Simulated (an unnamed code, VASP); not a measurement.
Two plane-wave programs on Mg3TiN3

```xyz
14
Lattice="6.5700 0.0000 0.0000 -3.2850 5.6898 0.0000 0.0000 0.0000 4.9000" Properties=species:S:1:pos:R:3 pbc="T T T"
Mg   -0.6241    1.9914    3.6750
Mg    1.8725    4.1535    3.6750
Mg   -1.2483    5.2346    3.6750
Mg    4.5333    0.4552    1.2250
Mg    1.4125    1.5362    1.2250
Mg    3.9092    3.6984    1.2250
Ti    3.2850    1.8966    3.6750
Ti    0.0000    3.7932    1.2250
N     1.4421    1.8947    3.6750
N     4.2081    0.3016    3.6750
N     4.2048    3.4935    3.6750
N    -0.9198    2.1963    1.2250
N     1.8429    3.7951    1.2250
N    -0.9231    5.3882    1.2250
```

Alike in both runs: task relaxation of cell and atoms; functional PBE; k mesh 2 × 2 × 3; occupations gaussian, width 0.15 eV; collinear spin.

|  | VASP | unnamed code |
| --- | --- | --- |
| version | VASP 6.6.1 | unnamed code |
| potentials or method | VASP PAW PBE potentials, release 64 (Mg, Ti_sv, N) | scalar-relativistic, plane waves, PAW |
| plane-wave cutoff (eV) | 800 | 420 |
| valence electrons in the cell | 66 | 114 |

The unnamed code gave:

| Item | Value |
| --- | --- |
| gap on the k mesh at the Fermi level, each at its own relaxed structure (eV) | none |
| net moment per atom (μB) | 0.05 |
| size of the moment on the site where the two differ most (μB) | 0.08 |
| relaxed volume (Å³/atom) | 13.81 |
| relaxed length of the cell vector where the two differ most in proportion (Å) | 7.190 |

Task: Estimate VASP's values.

Result: gap on the k mesh at the Fermi level, each at its own relaxed structure (eV): none; net moment per atom (μB): 0.05; size of the moment on the site where the two differ most (μB): 0.13; relaxed volume (Å³/atom): 13.59; relaxed length of the cell vector where the two differ most in proportion (Å): 7.143.

Site moments also hang on the region over which each program counts them. A gap of «none» marks a metal or a gap that the smearing closes. VASP's potentials hold 66 valence electrons a cell and the unnamed code's 114, so a difference there can come from the potentials and not from the codes.

The k mesh is coarse, so the values compare programs but aren't converged.

Cost of the runs:

|  | VASP | unnamed code |
| --- | --- | --- |
| wall time | not given | 156 s |
| run on | 4 cores (one MPI rank each) | 1 thread |
| processor | Intel Xeon Platinum 8488C (Sapphire Rapids) | Intel Xeon at 2.7 GHz |
| launch command | `mpirun -np 4 vasp_std > vasp.out` | `dft run input.yaml --threads 1 --pin off --max-ram 2560MiB --backend cpu --events-out ev --progress --plain --runs-dir out` |

Each time is that of a single run on a shared host, so it is rough. The unnamed code's time covers its whole relaxation, of 12 steps. The unnamed code was a development build. These times show the scale of the cost.
